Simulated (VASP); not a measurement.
Wanted: the native input for a VASP 6.6.1 run.

```yaml
Task: single point
Functional: PBEsol
Potentials_or_basis: VASP PAW PBE potentials, release 64 (Ga_d, N)
Cutoff: 520 eV
k_mesh: 12 × 12 × 1
Occupations: gaussian, width 0.04 eV
Spin: no spin polarisation
Dipole_correction: yes
Further_INCAR_settings: ALGO = Normal; EDIFF = 1e-06; NBANDS = 16; NELMDL = -8
```

The structure of GaN (r.bp) lies in POSCAR:

```
GaN
1.0
    3.2057221579      0.0000000000      0.0000000000
   -1.6028610789      2.7762368262      0.0000000000
    0.0000000000      0.0000000000     21.4000000000
Ga N
1 1
Direct
    0.3333333333      0.6666666667      0.6531212186
    0.0000000000      0.0000000000      0.6535434272
```

One way to write it, as run:

INCAR

```
SYSTEM = GaN
  ALGO = Normal
  DIPOL = 0.5 0.5 0.653
  EDIFF = 1E-6
  ENCUT = 520
  GGA = PS
  GGA_COMPAT = .FALSE.
  IDIPOL = 3
  ISIF = 2
  ISMEAR = 0
  LASPH = .TRUE.
  LCHARG = .FALSE.
  LDIPOL = .TRUE.
  LREAL = .FALSE.
  LWAVE = .FALSE.
  NBANDS = 16
  NELM = 120
  NELMDL = -8
  PREC = Accurate
  SIGMA = 0.04
```

KPOINTS

```
k-points
0
G
  12 12 1
  0 0 0
```

Potentials or basis: VASP PAW PBE potentials, release 64 (Ga_d, N).

Launch:

```sh
$ cat potpaw_PBE.64/Ga_d/POTCAR potpaw_PBE.64/N/POTCAR > POTCAR
$ mpirun -np 1 vasp_std > vasp.out
```

Results of the run:

The largest force is 0.036 eV/Å and the band gap on the k mesh is 2.21 eV, indirect (least direct gap 2.52 eV).

Caveat: the PAW data sets were made with another functional, which shifts forces and pressure a little.

It took 2.9 min on 1 thread of Intel Xeon 8259CL, on a shared host, peak memory 0.31 GiB.
